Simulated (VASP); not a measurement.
# MgS in VASP: further runs

The runs below take MgS through single point, with PBEsol.

All numbers are computed with VASP 6.6.1; they aren't measurements. Logs are shortened: lines on timing, memory, paths and dates and some standing lists are left out, and cuts for length are marked.

### Step 1. The cell of the first run

The typed cell holds 4 atoms: a = 3.818 Å, b = 3.818 Å, c = 4.658 Å, α = 90.00°, β = 90.00°, γ = 120.00°.

### Step 2. Single point, PBEsol

File INCAR:

```
SYSTEM = MgS
ALGO     = Normal         ! electronic algorithm
EDIFF    = 1E-6           ! SCF threshold, eV
ENCUT    = 600            ! plane-wave cutoff, eV
GGA      = PS             ! functional
GGA_COMPAT= .FALSE.      
ISIF     = 2              ! what is computed and relaxed
ISMEAR   = 0              ! smearing method
LASPH    = .TRUE.         ! aspherical terms in the spheres
LCHARG   = .FALSE.        ! write CHGCAR
LREAL    = .FALSE.        ! projectors in reciprocal space
LWAVE    = .FALSE.        ! write WAVECAR
NBANDS   = 16             ! bands
NELM     = 120            ! most SCF steps
PREC     = Accurate       ! precision mode
SIGMA    = 0.02           ! smearing width, eV
```

File KPOINTS:

```
k-points
0
G
  7 7 4
  0 0 0
```

File POSCAR:

```
MgS
1.0
    3.8182180807      0.0000000000      0.0000000000
   -1.9091090403      3.3066738551      0.0000000000
    0.0000000000      0.0000000000      4.6580741402
Mg S
2 2
Direct
    0.3333333333      0.6666666667     -0.0625165425
    0.6666666667      0.3333333333      0.4374834575
    0.3333333333      0.6666666667      0.4375165425
    0.6666666667      0.3333333333      0.9375165425
```

Potentials or basis: VASP PAW PBE potentials, release 64 (Mg, S).

The run is started by

```bash
cat potpaw_PBE.64/Mg/POTCAR potpaw_PBE.64/S/POTCAR > POTCAR
mpirun -np 1 vasp_std > vasp.out
```

OUTCAR:

```text
SYSTEM = MgS
   EDIFF = 1E-6
   ENCUT = 600
   GGA = PS
   ISIF = 2
   ISMEAR = 0
   LASPH = .TRUE.
   LREAL = .FALSE.
   NELM = 120
   PREC = Accurate

 ion  position               nearest neighbor table
   1  0.333  0.667  0.937-   4 2.20   4 2.20   4 2.20   3 2.33   3 2.33   2 3.21   2 3.21   2 3.21
                             2 3.21   2 3.21   2 3.21
   2  0.667  0.333  0.437-   3 2.20   3 2.20   3 2.20   4 2.33   4 2.33   1 3.21   1 3.21   1 3.21
                             1 3.21   1 3.21   1 3.21
   3  0.333  0.667  0.438-   2 2.20   2 2.20   2 2.20   1 2.33   1 2.33
   4  0.667  0.333  0.938-   1 2.20   1 2.20   1 2.20   2 2.33   2 2.33

  LATTYP: Found a hexagonal cell.
 ALAT       =     3.8182180807
 C/A-ratio  =     1.2199602123

  Lattice vectors:

 A1 = (   3.8182180807,   0.0000000000,   0.0000000000)
 A2 = (  -1.9091090403,   3.3066738551,   0.0000000000)
 A3 = (   0.0000000000,   0.0000000000,   4.6580741402)

Analysis of symmetry for initial positions (statically):
=====================================================================
 Subroutine PRICEL returns:
 Original cell was already a primitive cell.

 Routine SETGRP: Setting up the symmetry group for a
 hexagonal supercell.

 Subroutine GETGRP returns: Found 12 space group operations
 (whereof  6 operations were pure point group operations)
 out of a pool of 24 trial point group operations.

The static configuration has the point symmetry C_3v.
 The point group associated with its full space group is C_6v.

Analysis of symmetry for dynamics (positions and initial velocities):
=====================================================================
 Subroutine PRICEL returns:
 Original cell was already a primitive cell.

 Routine SETGRP: Setting up the symmetry group for a
 hexagonal supercell.

 Subroutine GETGRP returns: Found 12 space group operations
 (whereof  6 operations were pure point group operations)
 out of a pool of 24 trial point group operations.

The dynamic configuration has the point symmetry C_3v.
 The point group associated with its full space group is C_6v.

 Subroutine INISYM returns: Found 12 space group operations
 (whereof  6 operations are pure point group operations),
 and found     1 'primitive' translations

----------------------------------------------------------------------------------------

                                     Primitive cell

  volume of cell :      58.8110

  direct lattice vectors                    reciprocal lattice vectors
     3.818218081  0.000000000  0.000000000     0.261902275  0.151209349  0.000000000
    -1.909109040  3.306673855  0.000000000     0.000000000  0.302418697  0.000000000
     0.000000000  0.000000000  4.658074140     0.000000000  0.000000000  0.214680997

  length of vectors
     3.818218081  3.818218081  4.658074140     0.302418697  0.302418697  0.214680997

  position of ions in fractional coordinates (direct lattice)
     0.333333333  0.666666667  0.937483458
     0.666666667  0.333333333  0.437483458
     0.333333333  0.666666667  0.437516542
     0.666666667  0.333333333  0.937516542

  ion indices of the primitive-cell ions
   primitive index   ion index
                 1           1
                 2           2
                 3           3
                 4           4

----------------------------------------------------------------------------------------

 KPOINTS: k-points

Automatic generation of k-mesh.
 Grid dimensions read from file:
 generate k-points for:    7    7    4

 Generating k-lattice:

  Cartesian coordinates                     Fractional coordinates (reciprocal lattice)
     0.037414611  0.021601336  0.000000000     0.142857143 -0.000000000  0.000000000
     0.000000000  0.043202671  0.000000000     0.000000000  0.142857143  0.000000000
     0.000000000  0.000000000  0.053670249     0.000000000  0.000000000  0.250000000

  Length of vectors
     0.043202671  0.043202671  0.053670249

  Shift w.r.t. Gamma in fractional coordinates (k-lattice)
     0.000000000  0.000000000  0.000000000

 Subroutine IBZKPT returns following result:
 ===========================================

 Found     24 irreducible k-points:

 Following reciprocal coordinates:
            Coordinates               Weight
  0.000000  0.000000  0.000000      1.000000
  0.142857 -0.000000  0.000000      6.000000
  0.285714  0.000000  0.000000      6.000000
  0.428571 -0.000000  0.000000      6.000000
  0.142857  0.142857  0.000000      6.000000
  0.285714  0.142857  0.000000     12.000000
[... 16 lines left out ...]
  0.428571  0.142857  0.500000      6.000000
  0.285714  0.285714  0.500000      6.000000
   k-points           NKPTS =     24   k-points in BZ     NKDIM =     24   number of bands    NBANDS=     16
   number of dos      NEDOS =    301   number of ions     NIONS =      4
   total plane-waves  NPLWV =  40960
   dimension x,y,z NGX =    32 NGY =   32 NGZ =   40
   dimension x,y,z NGXF=    64 NGYF=   64 NGZF=   80
   ions per type =               2   2
   NGX,Y,Z   is equivalent  to a cutoff of  13.93, 13.93, 14.28 a.u.
   NGXF,Y,Z  is equivalent  to a cutoff of  27.87, 27.87, 28.55 a.u.
 SYSTEM =  MgS
   PREC   = accura    normal or accurate (medium, high low for compatibility)
   ISTART =      0    job   : 0-new  1-cont  2-samecut
   ICHARG =      2    charge: 1-file 2-atom 10-const
   ISPIN  =      1    spin polarized calculation?
   LNONCOLLINEAR =      F non collinear calculations
   LSORBIT =      F    spin-orbit coupling
   LASPH  =      T    aspherical Exc in radial PAW
   ENCUT  =  600.0 eV  44.10 Ry    6.64 a.u.   7.63  7.63  9.30*2*pi/ulx,y,z
   NELM   =    120;   NELMIN=  2; NELMDL= -5     # of ELM steps
   EDIFF  = 0.1E-05   stopping-criterion for ELM
   LREAL  =      F    real-space projection
   EDIFFG = 0.1E-04   stopping-criterion for IOM
   NSW    =      0    number of steps for IOM
   IBRION =     -1    ionic relax: 0-MD 1-quasi-New 2-CG
   NFREE  =      0    steps in history (QN), initial steepest desc. (CG)
   ISIF   =      2    stress and relaxation
   ISYM   =      2    0-nonsym 1-usesym 2-fastsym
   POTIM  = 0.5000    time-step for ionic-motion
   TEBEG  =    0.0;   TEEND  =   0.0 temperature during run
   PSTRESS=    0.0 pullay stress
   NELECT =      16.0000    total number of electrons
   NUPDOWN=      -1.0000    fix difference up-down
   EMIN   =  10.00;   EMAX   =-10.00  energy-range for DOS
   EFERMI =   0.00;   METHOD = LEGACY
   ISMEAR =     0;   SIGMA  =   0.02  broadening in eV -4-tet -1-fermi 0-gaus
   EFERMI_NEDOS =   21; number of points for ismear=-14 and -15
   IALGO  =     38    algorithm
   IMIX   =      4    mixing-type and parameters
     AMIX     =   0.40;   BMIX     =  1.00
     AMIX_MAG =   1.60;   BMIX_MAG =  1.00
  volume/ion in A,a.u.               =      14.70        99.22
  Fermi-wavevector in a.u.,A,eV,Ry     =   1.060788  2.004599 15.310248  1.125272
  Thomas-Fermi vector in A             =   2.196181
   LORBIT       =      0    0 simple, 1 ext, 2 COOP (PROOUT), +10 PAW based schemes
   GGA     = PS    functional components
   LHFCALC =     F    Hartree Fock is set to
   AEXX    =    0.0000 exact exchange contribution
   IVDW    =     0    specifies the selected vdW correction
   LEPSILON=     F    determine dielectric tensor
   LRPA    =     F    only Hartree local field effects (RPA)
 non-spin polarized calculation
 Gauss-broadening in eV      SIGMA  =   0.02
  energy-cutoff  :      600.00
  volume of cell :       58.81
 maximum number of plane-waves:      2010
 NGX is ok and might be reduce to    32

 number of electron      16.0000000 magnetization

 Free energy of the ion-electron system (eV)
  ---------------------------------------------------
  ext. energy  EPLUGINS =         0.00000000
  ---------------------------------------------------
  free energy    TOTEN  =       -15.23893431 eV

  energy without entropy =      -15.23893431  energy(sigma->0) =      -15.23893431

 E-fermi :   5.8732     XC(G=0): -10.3764

 val. band max:        5.7588357983   @ k =   0.0000   0.0000   0.0000
 cond. band min:       8.6380814036   @ k =   0.4286  -0.0000   0.0000
 fundamental gap:      2.8792456053
 Fermi energy:         5.8732055630

 k-point     1 :       0.0000    0.0000    0.0000
  band No.  band energies     occupation
      1      -8.8673      2.00000
      2      -5.9375      2.00000
      3      -0.2005      2.00000
      4       2.5907      2.00000
      5       2.5907      2.00000
      6       4.2675      2.00000
[... 8 lines left out ...]
     15      14.2190      0.00000
     16      14.2190      0.00000

 k-point     2 :       0.1429   -0.0000    0.0000
  band No.  band energies     occupation
      1      -8.6982      2.00000
      2      -5.9675      2.00000
      3      -0.0125      2.00000
      4       2.0363      2.00000
      5       2.3427      2.00000
      6       3.7604      2.00000
[... 8 lines left out ...]
     15      13.9455      0.00000
     16      14.8066      0.00000

 k-point     3 :       0.2857    0.0000    0.0000
  band No.  band energies     occupation
      1      -8.2333      2.00000
      2      -6.1274      2.00000
      3       0.5250      2.00000
      4       1.0586      2.00000
      5       1.9258      2.00000
      6       2.9162      2.00000
[... 8 lines left out ...]
     15      14.5778      0.00000
     16      16.3799      0.00000

 k-point     4 :       0.4286   -0.0000    0.0000
  band No.  band energies     occupation
      1      -7.6590      2.00000
      2      -6.4727      2.00000
      3       0.4581      2.00000
      4       1.2494      2.00000
      5       1.6638      2.00000
      6       2.3702      2.00000
[... 8 lines left out ...]
     15      15.7416      0.00000
     16      17.8466      0.00000
[... 324 lines left out ...]
 k-point    22 :       0.2857    0.1429    0.5000
  band No.  band energies     occupation
      1      -7.0409      2.00000
      2      -7.0409      2.00000
      3      -0.0191      2.00000
      4      -0.0191      2.00000
      5       2.3022      2.00000
      6       2.3022      2.00000
[... 8 lines left out ...]
     15      15.8968      0.00000
     16      15.8968      0.00000

 k-point    23 :       0.4286    0.1429    0.5000
  band No.  band energies     occupation
      1      -6.8885      2.00000
      2      -6.8885      2.00000
      3      -0.3714      2.00000
      4      -0.3714      2.00000
      5       2.0939      2.00000
      6       2.0939      2.00000
[... 8 lines left out ...]
     15      16.2019      0.00000
     16      16.2019      0.00000

 k-point    24 :       0.2857    0.2857    0.5000
  band No.  band energies     occupation
      1      -6.8545      2.00000
      2      -6.8545      2.00000
      3      -0.2194      2.00000
      4      -0.2194      2.00000
      5       1.5278      2.00000
      6       1.5278      2.00000
[... 8 lines left out ...]
     15      15.3590      0.00000
     16      15.3590      0.00000

------------------------ aborting loop because EDIFF is reached ----------------------------------------

  FORCE on cell =-STRESS in cart. coord.  units (eV):
  Direction    XX          YY          ZZ          XY          YZ          ZX
  --------------------------------------------------------------------------------------
  -------------------------------------------------------------------------------------
  Total       16.7123931     16.7123931     16.6451118      0.0000000     -0.0000000      0.0000000
  in kB      455.2927524    455.2927524    453.4598185      0.0000000     -0.0000000      0.0000000
  external PRESSURE =     454.6817744 kB  Pullay stress =       0.0000000 kB

 VOLUME and BASIS-vectors are now :
 -----------------------------------------------------------------------------
  energy-cutoff  :      600.00
  volume of cell :       58.81
      direct lattice vectors                 reciprocal lattice vectors
     3.818218081  0.000000000  0.000000000     0.261902275  0.151209349  0.000000000
    -1.909109040  3.306673855  0.000000000     0.000000000  0.302418697  0.000000000
     0.000000000  0.000000000  4.658074140     0.000000000  0.000000000  0.214680997

 POSITION                                       TOTAL-FORCE (eV/Angst)
 -----------------------------------------------------------------------------------
     -0.00000      2.20445      4.36687        -0.000000      0.000000      0.001537
      1.90911      1.10222      2.03783        -0.000000     -0.000000      0.001537
     -0.00000      2.20445      2.03798         0.000000      0.000000     -0.001537
      1.90911      1.10222      4.36702        -0.000000      0.000000     -0.001537
 -----------------------------------------------------------------------------------
    total drift:                               -0.000000      0.000000     -0.000004

  FREE ENERGIE OF THE ION-ELECTRON SYSTEM (eV)
  ---------------------------------------------------
  free  energy   TOTEN  =       -15.2389343109 eV

  energy  without entropy=      -15.2389343109  energy(sigma->0) =      -15.23893431
```

Run time: 30 s. Hardware: 1 thread of Intel Xeon 8481C, shared host; peak memory 0.19 GiB.

What came out:

```
Free energy            : -15.2389 eV
Pressure               : 45.5 GPa
Band gap on the k mesh : 2.88 eV (least direct gap 3.49 eV)
```

Caveat: the cell stands under pressure; the PAW data sets were made with another functional, which shifts forces and pressure a little. A k mesh can miss the band edges.

(Continued in part 2 of 2.)
